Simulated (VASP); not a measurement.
A run of VASP 6.6.1 is set up as follows.

Contents of POSCAR:

```
HC
1.0
   12.0000000000      0.0000000000      0.0000000000
    0.0000000000     12.5000000000      0.0000000000
    0.0000000000      0.0000000000     13.0000000000
C H
2 2
Direct
    0.5000000000      0.5000000000      0.5463979933
    0.5000000000      0.5000000000      0.4536020067
    0.5000000000      0.5000000000      0.3712640089
    0.5000000000      0.5000000000      0.6287359911
```

INCAR.step1

```
ALGO = Normal
EDIFF = 1E-5
ENCUT = 1000
GGA = PE
GGA_COMPAT = F
ISIF = 2
ISMEAR = 0
LASPH = T
LCHARG = F
LREAL = F
LWAVE = T
NBANDS = 13
NELM = 120
NELMDL = -8
PREC = Accurate
SIGMA = 0.01
```

INCAR.step2

```
ALGO = Normal
EDIFF = 1E-6
ENCUT = 1000
GGA = PE
GGA_COMPAT = F
HFSCREEN = 0.2079
ISIF = 2
ISMEAR = 0
ISTART = 1
LASPH = T
LCHARG = F
LHFCALC = T
LREAL = F
LWAVE = F
NBANDS = 13
NELM = 120
PREC = Accurate
PRECFOCK = Normal
SIGMA = 0.01
```

KPOINTS

```
k-points
0
Gamma
  1 1 1
```

Potentials or basis: VASP PAW PBE potentials, release 64 (C_h, H_h).

The run is started by

```sh
$ cat potpaw_PBE.64/C_h/POTCAR potpaw_PBE.64/H_h/POTCAR > POTCAR
$ cp INCAR.step1 INCAR
$ mpirun -np 1 vasp_gam > vasp.out
$ cp INCAR.step2 INCAR
$ mpirun -np 1 vasp_gam > vasp.out
```

**Question.** What does it give for the gap between the frontier levels?

**Answer.** 7.70 eV.

**Question.** Estimate the largest force.

**Answer.** 0.838 eV/Å.

Forces in eV/Å, atoms in the order of the input:
```
C    0.000  0.000 -0.838
C    0.000  0.000  0.838
H    0.000  0.000  0.253
H    0.000  0.000 -0.253
```

Caveat: the PAW data sets were made with another functional, which shifts forces and pressure a little.

The HSE06 single point behind this (4 atoms in its input) took 30 min on one MPI rank of Intel Xeon Platinum 8259CL (Skylake/Cascade Lake). The host was shared with other jobs.
